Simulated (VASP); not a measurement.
# NaOs (P4/nmm) in VASP: relaxation of cell and atoms with PBE

Aim: the relaxation of cell and atoms of NaOs with PBE.

Program: VASP 6.6.1. These are calculated values, not measurements. Logs are shortened: lines on timing, memory, paths and dates and some standing lists are left out, and cuts for length are marked.

## Step 1: The cell of the first run

It takes space group P4/nmm (No. 129, tetragonal). The conventional cell has a = 2.956 Å, b = 2.956 Å, c = 8.643 Å, α = 90.00°, β = 90.00°, γ = 90.00°. Na (site symmetry 4mm) has 8 Na at 2.96 to 3.02 Å and 4 Os at 3.04 Å within 3.9 Å. Within 3.9 Å of Os (site symmetry 4mm) lie 8 Os at 2.93 to 2.96 Å and 4 Na at 3.04 Å.

The cell was generated, and may not be a known phase.

## Step 2: Relaxation of cell and atoms, PBE

The input, INCAR:

```
  ALGO = Normal
  EDIFF = 1E-7
  EDIFFG = -0.08
  ENCUT = 600
  GGA = PE
  GGA_COMPAT = False
  IBRION = 2
  ISIF = 3
  ISMEAR = 0
  LASPH = True
  LCHARG = False
  LREAL = False
  LWAVE = False
  NELM = 120
  NELMIN = 4
  NSW = 36
  PREC = Accurate
  SIGMA = 0.2
```

The input, KPOINTS:

```
k-points
0
Gamma
  7 7 3
```

The input, POSCAR:

```
NaOs
1.0
    2.9557246500      0.0000000000      0.0000000000
    0.0000000000      2.9557246500      0.0000000000
    0.0000000000      0.0000000000      8.6431044600
Na Os
2 2
Direct
    0.0000000000      0.5000000000      0.8735441600
    0.5000000000      0.0000000000      0.1264558400
    0.0000000000      0.5000000000      0.3811658300
    0.5000000000      0.0000000000      0.6188341700
```

Potentials or basis: VASP PAW PBE potentials, release 64 (Na_pv, Os).

Launch:

```
$ cat potpaw_PBE.64/Na_pv/POTCAR potpaw_PBE.64/Os/POTCAR > POTCAR
$ mpirun -np 1 vasp_std > vasp.out
```

OUTCAR:

```text
EDIFF = 1E-7
   EDIFFG = -0.08
   ENCUT = 600
   GGA = PE
   IBRION = 2
   ISIF = 3
   ISMEAR = 0
   LASPH = True
   LREAL = False
   NELM = 120
   NELMIN = 4
   NSW = 36
   PREC = Accurate

 ion  position               nearest neighbor table
   1  0.000  0.500  0.874-   4 3.04   4 3.04   4 3.04   4 3.04
   2  0.500  0.000  0.126-   3 3.04   3 3.04   3 3.04   3 3.04
   3  0.000  0.500  0.381-   4 2.93   4 2.93   4 2.93   4 2.93   2 3.04   2 3.04   2 3.04   2 3.04

   4  0.500  0.000  0.619-   3 2.93   3 2.93   3 2.93   3 2.93   1 3.04   1 3.04   1 3.04   1 3.04

  LATTYP: Found a simple tetragonal cell.
 ALAT       =     2.9557246500
 C/A-ratio  =     2.9241913519

  Lattice vectors:

 A1 = (   2.9557246500,   0.0000000000,   0.0000000000)
 A2 = (   0.0000000000,   2.9557246500,   0.0000000000)
 A3 = (   0.0000000000,   0.0000000000,   8.6431044600)

Analysis of symmetry for initial positions (statically):
=====================================================================
 Subroutine PRICEL returns:
 Original cell was already a primitive cell.

 Routine SETGRP: Setting up the symmetry group for a
 simple tetragonal supercell.

 Subroutine GETGRP returns: Found 16 space group operations
 (whereof  8 operations were pure point group operations)
 out of a pool of 16 trial point group operations.

The static configuration has the point symmetry D_2d.
 The point group associated with its full space group is D_4h.

Analysis of symmetry for dynamics (positions and initial velocities):
=====================================================================
 Subroutine PRICEL returns:
 Original cell was already a primitive cell.

 Routine SETGRP: Setting up the symmetry group for a
 simple tetragonal supercell.

 Subroutine GETGRP returns: Found 16 space group operations
 (whereof  8 operations were pure point group operations)
 out of a pool of 16 trial point group operations.

The dynamic configuration has the point symmetry D_2d.
 The point group associated with its full space group is D_4h.

 Subroutine INISYM returns: Found 16 space group operations
 (whereof  8 operations are pure point group operations),
 and found     1 'primitive' translations

----------------------------------------------------------------------------------------

                                     Primitive cell

  volume of cell :      75.5088

  direct lattice vectors                    reciprocal lattice vectors
     2.955724650  0.000000000  0.000000000     0.338326508  0.000000000  0.000000000
     0.000000000  2.955724650  0.000000000     0.000000000  0.338326508  0.000000000
     0.000000000  0.000000000  8.643104460     0.000000000  0.000000000  0.115699169

  length of vectors
     2.955724650  2.955724650  8.643104460     0.338326508  0.338326508  0.115699169

  position of ions in fractional coordinates (direct lattice)
     0.000000000  0.500000000  0.873544160
     0.500000000  0.000000000  0.126455840
     0.000000000  0.500000000  0.381165830
     0.500000000  0.000000000  0.618834170

  ion indices of the primitive-cell ions
   primitive index   ion index
                 1           1
                 2           2
                 3           3
                 4           4

----------------------------------------------------------------------------------------

 KPOINTS: k-points

Automatic generation of k-mesh.
 Grid dimensions read from file:
 generate k-points for:    7    7    3

 Generating k-lattice:

  Cartesian coordinates                     Fractional coordinates (reciprocal lattice)
     0.048332358  0.000000000  0.000000000     0.142857143  0.000000000  0.000000000
     0.000000000  0.048332358  0.000000000     0.000000000  0.142857143  0.000000000
     0.000000000  0.000000000  0.038566390     0.000000000  0.000000000  0.333333333

  Length of vectors
     0.048332358  0.048332358  0.038566390

  Shift w.r.t. Gamma in fractional coordinates (k-lattice)
     0.000000000  0.000000000  0.000000000

 Subroutine IBZKPT returns following result:
 ===========================================

 Found     20 irreducible k-points:

 Following reciprocal coordinates:
            Coordinates               Weight
  0.000000  0.000000  0.000000      1.000000
  0.142857  0.000000  0.000000      4.000000
  0.285714  0.000000  0.000000      4.000000
  0.428571  0.000000  0.000000      4.000000
  0.142857  0.142857  0.000000      4.000000
  0.285714  0.142857  0.000000      8.000000
[... 12 lines left out ...]
  0.428571  0.285714  0.333333     16.000000
  0.428571  0.428571  0.333333      8.000000
   k-points           NKPTS =     20   k-points in BZ     NKDIM =     20   number of bands    NBANDS=     19
   number of dos      NEDOS =    301   number of ions     NIONS =      4
   total plane-waves  NPLWV =  40320
   dimension x,y,z NGX =    24 NGY =   24 NGZ =   70
   dimension x,y,z NGXF=    48 NGYF=   48 NGZF=  140
   ions per type =               2   2
   NGX,Y,Z   is equivalent  to a cutoff of  13.50, 13.50, 13.46 a.u.
   NGXF,Y,Z  is equivalent  to a cutoff of  27.00, 27.00, 26.93 a.u.
 SYSTEM =  unknown system
   PREC   = accura    normal or accurate (medium, high low for compatibility)
   ISTART =      0    job   : 0-new  1-cont  2-samecut
   ICHARG =      2    charge: 1-file 2-atom 10-const
   ISPIN  =      1    spin polarized calculation?
   LNONCOLLINEAR =      F non collinear calculations
   LSORBIT =      F    spin-orbit coupling
   LASPH  =      T    aspherical Exc in radial PAW
   ENCUT  =  600.0 eV  44.10 Ry    6.64 a.u.   5.90  5.90 17.26*2*pi/ulx,y,z
   NELM   =    120;   NELMIN=  4; NELMDL= -5     # of ELM steps
   EDIFF  = 0.1E-06   stopping-criterion for ELM
   LREAL  =      F    real-space projection
   EDIFFG = -.8E-01   stopping-criterion for IOM
   NSW    =     36    number of steps for IOM
   IBRION =      2    ionic relax: 0-MD 1-quasi-New 2-CG
   NFREE  =      1    steps in history (QN), initial steepest desc. (CG)
   ISIF   =      3    stress and relaxation
   ISYM   =      2    0-nonsym 1-usesym 2-fastsym
   POTIM  = 0.5000    time-step for ionic-motion
   TEBEG  =    0.0;   TEEND  =   0.0 temperature during run
   PSTRESS=    0.0 pullay stress
   NELECT =      30.0000    total number of electrons
   NUPDOWN=      -1.0000    fix difference up-down
   EMIN   =  10.00;   EMAX   =-10.00  energy-range for DOS
   EFERMI =   0.00;   METHOD = LEGACY
   ISMEAR =     0;   SIGMA  =   0.20  broadening in eV -4-tet -1-fermi 0-gaus
   EFERMI_NEDOS =   21; number of points for ismear=-14 and -15
   IALGO  =     38    algorithm
   IMIX   =      4    mixing-type and parameters
     AMIX     =   0.40;   BMIX     =  1.00
     AMIX_MAG =   1.60;   BMIX_MAG =  1.00
  volume/ion in A,a.u.               =      18.88       127.39
  Fermi-wavevector in a.u.,A,eV,Ry     =   1.203509  2.274302 19.707140  1.448434
  Thomas-Fermi vector in A             =   2.339260
   LORBIT       =      0    0 simple, 1 ext, 2 COOP (PROOUT), +10 PAW based schemes
   GGA     = PE    functional components
   LHFCALC =     F    Hartree Fock is set to
   AEXX    =    0.0000 exact exchange contribution
   IVDW    =     0    specifies the selected vdW correction
   LEPSILON=     F    determine dielectric tensor
   LRPA    =     F    only Hartree local field effects (RPA)
 conjugate gradient relaxation of ions
 non-spin polarized calculation
 Gauss-broadening in eV      SIGMA  =   0.20
  energy-cutoff  :      600.00
  volume of cell :       75.51
 maximum number of plane-waves:      2543
 NGX is ok and might be reduce to    24

--------------------------------------- Ionic step        1  -------------------------------------------

 number of electron      30.0000006 magnetization

 Free energy of the ion-electron system (eV)
  ---------------------------------------------------
  ext. energy  EPLUGINS =         0.00000000
  ---------------------------------------------------
  free energy    TOTEN  =       -20.86896711 eV

  energy without entropy =      -20.78123680  energy(sigma->0) =      -20.82510195

------------------------ aborting loop because EDIFF is reached ----------------------------------------

  FORCE on cell =-STRESS in cart. coord.  units (eV):
  Direction    XX          YY          ZZ          XY          YZ          ZX
  --------------------------------------------------------------------------------------
  -------------------------------------------------------------------------------------
  Total       -7.0477914     -7.0477914     -5.9970944      0.0000000      0.0000000      0.0000000
  in kB     -149.5429403   -149.5429403   -127.2488179      0.0000000      0.0000000      0.0000000
  external PRESSURE =    -142.1115662 kB  Pullay stress =       0.0000000 kB
[... 95 lines left out ...]
  FREE ENERGIE OF THE ION-ELECTRON SYSTEM (eV)
  ---------------------------------------------------
  free  energy   TOTEN  =       -21.9524881442 eV

  energy  without entropy=      -21.8665083542  energy(sigma->0) =      -21.90949825

 E-fermi :   4.1462     XC(G=0): -10.3019

 val. band max:        4.1143956448   @ k =   0.0000   0.0000   0.0000
 cond. band min:       4.1512998240   @ k =   0.2857   0.2857   0.3333
 fundamental gap:      0.0369041791
 Fermi energy:         4.1461990670

 k-point     1 :       0.0000    0.0000    0.0000
  band No.  band energies     occupation
      1     -20.0300      2.00000
      2     -19.9280      2.00000
      3     -19.9114      2.00000
      4     -19.9114      2.00000
      5     -19.8875      2.00000
      6     -19.8875      2.00000
[... 11 lines left out ...]
     18       4.9517      0.00000
     19       6.1654      0.00000
[... 401 lines left out ...]
      3     -20.0268      2.00000
      4     -20.0230      2.00000
      5     -19.9362      2.00000
      6     -19.9310      2.00000
[... 11 lines left out ...]
     18       7.3910      0.00000
     19       8.1059      0.00000

 E-fermi :   3.8793     XC(G=0): -10.0340

 val. band max:        3.8725233500   @ k =   0.4286   0.1429   0.0000
 cond. band min:       3.8848228594   @ k =   0.4286   0.0000   0.3333
 fundamental gap:      0.0122995094
 Fermi energy:         3.8793353080

 k-point     1 :       0.0000    0.0000    0.0000
  band No.  band energies     occupation
      1     -20.2574      2.00000
      2     -20.1964      2.00000
      3     -20.1735      2.00000
      4     -20.1735      2.00000
      5     -20.1626      2.00000
      6     -20.1626      2.00000
[... 11 lines left out ...]
     18       4.3739      0.00047
     19       6.0314      0.00000
[... 401 lines left out ...]
      3     -20.2930      2.00000
      4     -20.2909      2.00000
      5     -20.1884      2.00000
      6     -20.1854      2.00000
[... 11 lines left out ...]
     18       7.0998      0.00000
     19       7.6194      0.00000

[... ionic steps 4 to 15 ...]

--------------------------------------- Ionic step       16  -------------------------------------------

 number of electron      30.0000028 magnetization

------------------------ aborting loop because EDIFF is reached ----------------------------------------

  FORCE on cell =-STRESS in cart. coord.  units (eV):
  Direction    XX          YY          ZZ          XY          YZ          ZX
  --------------------------------------------------------------------------------------
  -------------------------------------------------------------------------------------
  Total        0.8128675      0.8128675      0.9837111      0.0000000     -0.0000000      0.0000000
  in kB       15.6723622     15.6723622     18.9662829      0.0000000     -0.0000000      0.0000000
  external PRESSURE =      16.7703358 kB  Pullay stress =       0.0000000 kB
[... 61 lines left out ...]
  energy  without entropy=      -22.8073486671  energy(sigma->0) =      -22.85661961

--------------------------------------- Ionic step       18  -------------------------------------------

 number of electron      29.9999995 magnetization

 Free energy of the ion-electron system (eV)
  ---------------------------------------------------
  ext. energy  EPLUGINS =         0.00000000
  ---------------------------------------------------
  free energy    TOTEN  =       -22.90599010 eV

  energy without entropy =      -22.80795555  energy(sigma->0) =      -22.85697282

 E-fermi :   3.4864     XC(G=0):  -9.6567

 val. band max:        3.3882807278   @ k =   0.4286   0.2857   0.3333
 cond. band min:       3.4986378395   @ k =   0.2857   0.2857   0.0000
 fundamental gap:      0.1103571117
 Fermi energy:         3.4863527204

 k-point     1 :       0.0000    0.0000    0.0000
  band No.  band energies     occupation
      1     -20.6989      2.00000
      2     -20.6879      2.00000
      3     -20.6467      2.00000
      4     -20.6467      2.00000
      5     -20.6460      2.00000
      6     -20.6460      2.00000
[... 11 lines left out ...]
     18       4.3961      0.00000
     19       5.6259      0.00000
[... 447 lines left out ...]
  FREE ENERGIE OF THE ION-ELECTRON SYSTEM (eV)
  ---------------------------------------------------
  free  energy   TOTEN  =       -22.9059901001 eV

  energy  without entropy=      -22.8079555480  energy(sigma->0) =      -22.85697282

 reached required accuracy - stopping structural energy minimisation
```

Wall time 4.8 min (1 thread of Intel Xeon (Emerald Rapids), shared host); peak memory 0.22 GiB.

Results:

```
Free energy                           : -22.9060 eV
Relaxed volume                        : 21.01 Å³/atom
Relaxed cell                          : a = 2.923 Å, b = 2.923 Å, c = 9.840 Å, α = 90.00°, β = 90.00°, γ = 90.00°
Space group after relaxing (to 0.1 Å) : P4/nmm (No. 129)
Energy gained by relaxing             : 509.3 meV/atom
Ionic steps                           : 18
Pressure after relaxing               : -0.4 GPa
Largest force after relaxing          : 0.017 eV/Å
Band gap on the k mesh                : zero (bands 15 and 16 overlap by 1.38 eV)
```

Forces on the atoms (eV/Å):
```
Na   0.000  0.000  0.017
Na   0.000  0.000 -0.017
Os   0.000  0.000  0.010
Os   0.000  0.000 -0.010
```

The path:
| step | energy change (eV) | largest force (eV/Å) | pressure (GPa) | volume (Å³) |
| --- | --- | --- | --- | --- |
| 1 | 0.0000 | 3.6907 | -14.21 | 75.51 |
| 2 | -0.4503 | 1.6540 | 34.80 | 58.65 |
| 3 | -1.0835 | 2.0826 | 5.58 | 64.77 |
| 4 | -1.0859 | 1.9544 | 6.79 | 64.41 |
| 5 | -1.4859 | 0.8110 | 9.81 | 67.37 |
| 6 | -1.4865 | 0.9179 | 10.00 | 67.47 |
| 7 | -1.6766 | 0.7777 | -3.26 | 75.73 |
| 8 | -1.6823 | 0.7608 | -1.56 | 74.35 |
| 9 | -1.7455 | 0.6746 | -1.11 | 75.51 |
| 10 | -1.8663 | 0.5627 | 0.67 | 79.04 |
| 11 | -1.8703 | 1.0320 | 1.42 | 80.23 |
| 12 | -1.9072 | 0.6771 | -0.29 | 82.01 |
| 13 | -1.9300 | 0.2984 | -2.59 | 84.75 |
| 14 | -1.9703 | 0.2980 | -1.59 | 84.34 |
| 15 | -2.0161 | 0.5518 | 0.73 | 83.44 |
| 16 | -2.0192 | 0.6634 | 1.68 | 83.10 |
| 17 | -2.0369 | 0.0561 | -0.56 | 84.12 |
| 18 | -2.0370 | 0.0172 | -0.40 | 84.04 |

Final structure:
```
CELL_PARAMETERS angstrom
2.92251 0.00000 0.00000
0.00000 2.92251 0.00000
0.00000 0.00000 9.83985
ATOMIC_POSITIONS crystal
Na 0.00000 0.50000 0.81841
Na 0.50000 0.00000 0.18159
Os 0.00000 0.50000 0.42554
Os 0.50000 0.00000 0.57446
```

Caveat: spin-orbit coupling is left out, which moves the levels of the heavy elements.

The gap in the log of VASP goes by the Fermi energy; the results here count the filled bands.